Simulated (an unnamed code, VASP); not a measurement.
**Two plane-wave programs on CsI**

POSCAR

```
CsI
1.0
    0.0000000000      4.5021556557      4.0582753064
    4.5021556557      0.0000000000      4.0582753064
    4.5021556557      4.5021556557      0.0000000000
Cs I
1 1
Direct
    0.0000000000      0.0000000000      0.0000000000
    0.2500000000      0.2500000000      0.2500000000
```

INCAR.step1

```
SYSTEM = CsI
ALGO = Normal
EDIFF = 1E-5
ENCUT = 400
GGA = PE
GGA_COMPAT = .FALSE.
ISIF = 2
ISMEAR = 0
LASPH = .TRUE.
LCHARG = .FALSE.
LREAL = .FALSE.
LWAVE = .TRUE.
NBANDS = 15
NELM = 120
PREC = Accurate
SIGMA = 0.01
```

Contents of INCAR.step2:

```
SYSTEM = CsI
ALGO = Normal
EDIFF = 1E-6
ENCUT = 400
GGA = PE
GGA_COMPAT = .FALSE.
HFSCREEN = 0.2079
ISIF = 2
ISMEAR = 0
ISTART = 1
LASPH = .TRUE.
LCHARG = .FALSE.
LHFCALC = .TRUE.
LREAL = .FALSE.
LWAVE = .FALSE.
NBANDS = 15
NELM = 120
PREC = Accurate
PRECFOCK = Normal
SIGMA = 0.01
```

KPOINTS

```
k-points
0
G
  4 4 4
  0 0 0
```

Input for the unnamed code:

```yaml
crystal:
  lattice:
    - [0.0, 4.5021556557, 4.0582753064]
    - [4.5021556557, 0.0, 4.0582753064]
    - [4.5021556557, 4.5021556557, 0.0]
  atoms:
    - { symbol: Cs, position: [0.0, 0.0, 0.0] }
    - { symbol: I, position: [0.25, 0.25, 0.25] }
kpoints:
  mp_grid: { grid: [4, 4, 4] }
  band_path:
    path:
      - [0.0, 0.0, 0.0]
      - [-0.5, -0.5, 0.0]
      - [-0.375, -0.375, 0.25]
      - [-0.375, 0.0, 0.375]
      - [0.0, 0.0, 0.5]
      - [-0.5, -0.25, 0.25]
    npoints: 1
hamiltonian:
  xc: hse06
scf:
  occupations: { method: fixed }
  n_extra_bands: 4
output:
  forces: true
  stress: true
  eigenvalues: true
```

Change from the starting cell: epitaxial_xy strain +3.0%.

Alike in both runs: task single point; functional HSE06; k mesh 4 × 4 × 4; no spin polarisation.

```csv
,VASP,unnamed code
version,VASP 6.6.1,unnamed code
potentials or method,"VASP PAW PBE potentials, release 64 (Cs_sv, I)","plane waves, PAW"
plane-wave cutoff (eV),400,420
occupations,"gaussian, width 0.01 eV",fixed
valence electrons in the cell,16,26
```

|  | VASP | unnamed code | unnamed code less VASP |
| --- | --- | --- | --- |
| gap on the k mesh at the Fermi level (eV) | 4.62 | 4.62 | 0.000 |
| pressure (GPa) | 0.0 | 0.0 | +0.01 |

VASP's potentials hold 16 valence electrons a cell and the unnamed code's 26, so a difference there can come from the potentials and not from the codes. The unnamed code's warnings: stress exchange threshold loose, stress scf threshold loose.

Neither program's run includes spin-orbit coupling.
